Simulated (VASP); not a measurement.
The system is LaB6.

```xyz
7
Lattice="4.1570 0.0000 0.0000 0.0000 4.1570 0.0000 0.0000 0.0000 4.1570" Properties=species:S:1:pos:R:3 pbc="T T T"
La    0.0000    0.0000    0.0000
B     0.8210    2.0785    2.0785
B     2.0785    0.8210    2.0785
B     3.3360    2.0785    2.0785
B     2.0785    3.3360    2.0785
B     2.0785    2.0785    0.8210
B     2.0785    2.0785    3.3360
```

| Quantity | Value |
| --- | --- |
| Program | VASP 6.6.1 |
| Task | relaxation of cell and atoms |
| Functional | PBE |
| Potentials or basis | VASP PAW PBE potentials, release 64 (La, B) |
| Cutoff | 500 eV |
| k mesh | 8 × 8 × 8 |
| Occupations | gaussian, width 0.1 eV |
| Spin | no spin polarisation |

At the start: pressure -0.7 GPa; volume 10.26 Å³/atom.

**Question.** Where does the relaxation end?

**Answer.** Over 3 steps the energy falls by 2.5 meV/atom and the volume is 10.24 Å³/atom (-0.2 %); space group Pm-3m (No. 221, to 0.1 Å) before and after.

Step by step:
| step | energy change (eV) | largest force (eV/Å) | pressure (GPa) | volume (Å³) |
| --- | --- | --- | --- | --- |
| 1 | 0.0000 | 0.5992 | -0.75 | 71.84 |
| 2 | 0.0578 | 1.2469 | 2.16 | 71.34 |
| 3 | -0.0172 | 0.0016 | 0.02 | 71.67 |

Final structure:
```yaml
crystal:
  lattice:
    - [4.15388, 0.00000, 0.00000]
    - [0.00000, 4.15388, 0.00000]
    - [0.00000, 0.00000, 4.15388]
  atoms:
    - { symbol: La, position: [0.00000, 0.00000, 0.00000] }
    - { symbol: B, position: [0.19975, 0.50000, 0.50000] }
    - { symbol: B, position: [0.50000, 0.19975, 0.50000] }
    - { symbol: B, position: [0.80025, 0.50000, 0.50000] }
    - { symbol: B, position: [0.50000, 0.80025, 0.50000] }
    - { symbol: B, position: [0.50000, 0.50000, 0.19975] }
    - { symbol: B, position: [0.50000, 0.50000, 0.80025] }
```

Caveat: an odd number of electrons without spin polarisation forces a metal; a magnetic or distorted state may lie lower.

The PBE cell relaxation behind this (7 atoms in its input) took 4 min of wall time on one MPI rank of Intel Xeon 8481C. Launch command: `mpirun -np 1 vasp_std > vasp.out`. The host was shared with other jobs, which can slow a run.
